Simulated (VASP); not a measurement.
Here is a VASP 6.6.1 calculation.

The input INCAR:

```
  PREC = Accurate
  ENCUT = 600
  EDIFF = 1E-6
  ISMEAR = 0
  SIGMA = 0.01
  LREAL = False
  LASPH = True
  NELM = 200
  ALGO = Normal
  ISIF = 2
  LWAVE = False
  LCHARG = False
  ISPIN = 2
  MAGMOM = 2.6 2.87 2.87 1.99
  LORBIT = 11
  LMAXMIX = 4
  GGA = PS
  NBANDS = 28
  GGA_COMPAT = False
```

Contents of KPOINTS:

```
Automatic mesh
0
Gamma
  10 10 14
```

The input POSCAR:

```
Fe3Co
1.0
    4.0235794450      0.0000000000      0.0000000000
    0.0000000000      4.0235794450      0.0000000000
    0.0000000000      0.0000000000      2.8277051700
Fe Co
3 1
Direct
    0.5000000000      0.5000000000      0.0000000000
    0.5000000000      0.0000000000      0.5000000000
    0.0000000000      0.5000000000      0.5000000000
    0.0000000000      0.0000000000      0.0000000000
```

Potentials or basis: VASP PAW PBE potentials, release 64 (Fe, Co).

Run with:

```console
$ cat potpaw_PBE.64/Fe/POTCAR potpaw_PBE.64/Co/POTCAR > POTCAR
$ mpirun -np 1 vasp_std > vasp.out
```

(1) What does it give for the net moment?

(2) What does it give for the pressure?

(3) Predict the site moments.

Results:

(1) 9.27 μB per cell.

(2) -7.9 GPa.

(3) Fe +2.36, +2.58 (each value once); Co +1.73 μB.

Caveat: the cell stands under tension; the PAW data sets were made with another functional, which shifts forces and pressure a little.

Cost: the PBEsol single point behind this (4 atoms in its input) took 8.4 min of wall time on one MPI rank of virtual AMD Turin. The host was shared with other jobs, which can slow a run.
